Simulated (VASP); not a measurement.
# CaSi2S2 (P4_2/nmc) in VASP: further runs, part 2 of 2

VASP 6.6.1. The steps go on from the part before.

### Step 4. Relaxation of cell and atoms, PBE

This run uses another cell than the first one, of 19.42 Å³/atom.

File INCAR:

```
SYSTEM = CaSi2S2
ALGO = Normal
EDIFF = 1E-6
EDIFFG = -0.04
ENCUT = 600
GGA = PE
IBRION = 2
ISIF = 3
ISMEAR = 0
LASPH = .True.
LCHARG = .False.
LREAL = .False.
LWAVE = .False.
NELM = 60
NSW = 90
PREC = Accurate
SIGMA = 0.1
```

File KPOINTS:

```
k-points
0
Gamma
  4 4 2
  0 0 0
```

File POSCAR:

```
CaSi2S2
1.0
    3.8928648500      0.0000000000      0.0000000000
    0.0000000000      3.8928648500      0.0000000000
    0.0000000000      0.0000000000     12.8160339900
Ca Si S
2 4 4
Direct
    0.0000000000      0.0000000000      0.0000000000
    0.5000000000      0.5000000000      0.5000000000
    0.0000000000      0.0000000000      0.6356629800
    0.5000000000      0.5000000000      0.1356629800
    0.0000000000      0.0000000000      0.3643370200
    0.5000000000      0.5000000000      0.8643370200
    0.5000000000      0.0000000000      0.2215434700
    0.0000000000      0.5000000000      0.7784565300
    0.0000000000      0.5000000000      0.2784565300
    0.5000000000      0.0000000000      0.7215434700
```

On the command line:

```console
$ cat potpaw_PBE.64/Ca_sv/POTCAR potpaw_PBE.64/Si/POTCAR potpaw_PBE.64/S/POTCAR > POTCAR
$ mpirun -np 1 vasp_std > vasp.out
```

Wall time 25 min (1 thread of Intel Xeon Platinum 8259CL at 2.50GHz (Skylake/Cascade Lake), shared host); peak memory 0.39 GiB.

The run converged. Its results:

| Property | Result |
| --- | --- |
| Free energy | -44.8307 eV |
| Relaxed volume | 24.60 Å³/atom |
| Relaxed cell | a = 4.506 Å, b = 4.506 Å, c = 12.113 Å, α = 90.00°, β = 90.00°, γ = 90.00° |
| Space group after relaxing (to 0.1 Å) | P4_2/nmc (No. 137) |
| Energy gained by relaxing | 406.2 meV/atom |
| Ionic steps | 24 |
| Pressure after relaxing | 0.1 GPa |
| Largest force after relaxing | 0.038 eV/Å |
| Band gap on the k mesh | zero (bands 30 and 31 overlap by 0.99 eV) |

Forces on the atoms (eV/Å):
```
Ca   0.000  0.000  0.000
Ca   0.000  0.000  0.000
Si   0.000  0.000  0.038
Si   0.000  0.000  0.038
Si   0.000  0.000 -0.038
Si   0.000  0.000 -0.038
S    0.000  0.000  0.007
S    0.000  0.000 -0.007
S    0.000  0.000 -0.007
S    0.000  0.000  0.007
```

Step by step:
```
step  energy change (eV)  largest force (eV/Å)  pressure (GPa)  volume (Å³)
   1              0.0000                1.3319            6.93       194.22
   2             -0.7969                1.2688           -1.17       218.81
   3             -0.8106                1.2686           -2.02       222.60
   4             -1.2162                1.0048           -1.54       221.14
   5             -1.8182                1.1915            0.43       217.27
   6             -1.9502                1.4969            1.61       215.37
   7             -2.2719                1.4027            1.10       217.22
   8             -3.2059                1.1874            0.24       222.59
   9             -3.6509                1.7577            3.73       232.40
  10             -3.8157                0.7605            0.46       227.02
  11             -3.9734                0.1015            1.53       229.77
  12             -3.9737                0.0834            1.38       229.50
  13             -3.9991                0.1832            0.01       236.01
  14             -3.9995                0.1549            0.15       235.27
  15             -4.0058                0.1629            0.15       236.16
  16             -4.0228                0.1757            0.09       238.86
  17             -4.0424                0.2780           -0.11       244.30
  18             -4.0469                0.2508           -0.10       244.76
  19             -4.0566                0.1663           -0.11       246.15
  20             -4.0570                0.0637           -0.17       248.93
  21             -4.0601                0.0787           -0.14       247.54
  22             -4.0609                0.0660           -0.08       247.05
  23             -4.0615                0.0439            0.02       246.19
  24             -4.0616                0.0377            0.05       245.95
```

Final structure:
```
CELL_PARAMETERS angstrom
4.50612 0.00000 0.00000
0.00000 4.50612 0.00000
0.00000 0.00000 12.11275
ATOMIC_POSITIONS crystal
Ca 0.00000 0.00000 0.00000
Ca 0.50000 0.50000 0.50000
Si 0.00000 0.00000 0.59964
Si 0.50000 0.50000 0.09964
Si 0.00000 0.00000 0.40036
Si 0.50000 0.50000 0.90036
S 0.50000 0.00000 0.14311
S 0.00000 0.50000 0.85689
S 0.00000 0.50000 0.35689
S 0.50000 0.00000 0.64311
```

Levels at points of the mesh, in eV from the Fermi level:
```
           k point  band 28  band 29  band 30  band 31  band 32  band 33
(0.00, 0.00, 0.00)    -2.14    -0.21     0.90     1.71     1.71     1.82
(0.50, 0.00, 0.00)    -1.04    -0.15    -0.15     0.77     0.77     2.09
(0.50, 0.50, 0.00)    -1.42    -0.51    -0.51     2.25     2.25     2.52
(0.00, 0.00, 0.50)    -2.21     0.36     0.36     1.63     1.63     1.92
(0.50, 0.00, 0.50)    -1.08    -0.15    -0.15     0.79     0.79     2.16
(0.50, 0.50, 0.50)    -0.95    -0.95    -0.95     2.25     2.25     2.57
```

Caveat: the k points lie up to 0.35 Å⁻¹ apart in the final cell, too coarse for converged energies and pressures of a metal; the volume moved by over 15 % at a fixed basis, so the end points are rough.

### Step 5. Single point, PBE

This run uses another cell than the first one, of 24.63 Å³/atom.

File INCAR:

```
ALGO = Normal
EDIFF = 1E-6
ENCUT = 520
GGA = PE
ISIF = 2
ISMEAR = 0
LASPH = True
LCHARG = False
LREAL = False
LWAVE = False
NBANDS = 41
NELM = 60
PREC = Accurate
SIGMA = 0.1
```

File KPOINTS:

```
k-points
0
Gamma
  10 10 4
```

File POSCAR:

```
CaSi2S2
1.0
    4.0356043603      0.0000000000      0.0000000000
    0.0000000000      4.0356043603      0.0000000000
    0.0000000000      0.0000000000     15.1244102650
Ca Si S
2 4 4
Direct
    0.0000000000      0.0000000000      0.0000000000
    0.5000000000      0.5000000000      0.5000000000
    0.0000000000      0.0000000000      0.5769853589
    0.5000000000      0.5000000000      0.0769853589
    0.0000000000      0.0000000000      0.4230146411
    0.5000000000      0.5000000000      0.9230146411
    0.5000000000      0.0000000000      0.1433538364
    0.0000000000      0.5000000000      0.8566461636
    0.0000000000      0.5000000000      0.3566461636
    0.5000000000      0.0000000000      0.6433538364
```

On the command line:

```console
$ cat potpaw_PBE.64/Ca_sv/POTCAR potpaw_PBE.64/Si/POTCAR potpaw_PBE.64/S/POTCAR > POTCAR
$ mpirun -np 1 vasp_std > vasp.out
```

Run time: 10 min. Hardware: 1 thread of Intel Xeon Platinum 8259CL at 2.50GHz (Skylake/Cascade Lake), shared host; peak memory 0.64 GiB.

Results (log left out):

```
Free energy            : -45.5864 eV
Pressure               : 0.0 GPa
Band gap on the k mesh : zero (bands 30 and 31 overlap by 0.79 eV)
```

Forces in eV/Å, atoms in the order of the input:
```
Ca   0.000  0.000  0.000
Ca   0.000  0.000  0.000
Si   0.000  0.000  0.001
Si   0.000  0.000  0.001
Si   0.000  0.000 -0.001
Si   0.000  0.000 -0.001
S    0.000  0.000  0.002
S    0.000  0.000 -0.002
S    0.000  0.000 -0.002
S    0.000  0.000  0.002
```

Levels at points of the mesh, in eV from the Fermi level:
| k point | band 28 | band 29 | band 30 | band 31 | band 32 | band 33 |
| --- | --- | --- | --- | --- | --- | --- |
| (0.00, 0.00, 0.00) | -1.87 | -0.65 | -0.47 | 1.58 | 1.58 | 1.67 |
| (0.50, 0.00, 0.00) | -1.11 | -0.31 | -0.31 | -0.28 | -0.28 | 2.14 |
| (0.50, 0.50, 0.00) | -1.84 | -1.68 | -1.68 | 1.64 | 1.64 | 3.38 |
| (0.00, 0.00, 0.50) | -1.94 | -0.56 | -0.56 | 1.62 | 1.62 | 1.63 |
| (0.50, 0.00, 0.50) | -1.13 | -0.31 | -0.31 | -0.28 | -0.28 | 2.13 |
| (0.50, 0.50, 0.50) | -1.76 | -1.76 | -1.76 | 1.63 | 1.63 | 3.68 |

### Step 6. Overview

| task | cell | k mesh | cutoff (eV) | gap on the mesh (eV) | pressure (GPa) | largest force (eV/Å) |
| --- | --- | --- | --- | --- | --- | --- |
| single point | a = 3.964, b = 3.964, c = 14.866 Å, 10 atoms, atomic positions A | 4 × 4 × 2 | 520 | none | 0.2 | 0.03 |
| single point | a = 3.893, b = 3.893, c = 12.816 Å, 10 atoms, atomic positions B | 4 × 4 × 2 | 520 | none | 6.9 | 1.33 |
| relaxation of cell and atoms | relaxed from a = 3.893, b = 3.893, c = 12.816 Å, 10 atoms, atomic positions B | 4 × 4 × 2 | 600 | none | 0.1 | 0.04 |
| single point | a = 4.036, b = 4.036, c = 15.124 Å, 10 atoms, atomic positions C | 10 × 10 × 4 | 520 | none | 0.0 | - |

Alike in all rows: level PBE; potentials or basis VASP PAW PBE potentials, release 64 (Ca_sv, Si, S); no spin polarisation; smearing gaussian 0.1 eV.

Caveats: some runs use coarse meshes; forces of over 1 eV/Å act on the atoms, so gaps and moduli don't describe the material at rest (at least some runs); the volume moved by over 15 % at a fixed basis, so the end points are rough (at least some runs).

Absolute energies hang on the potentials; compare differences alone.
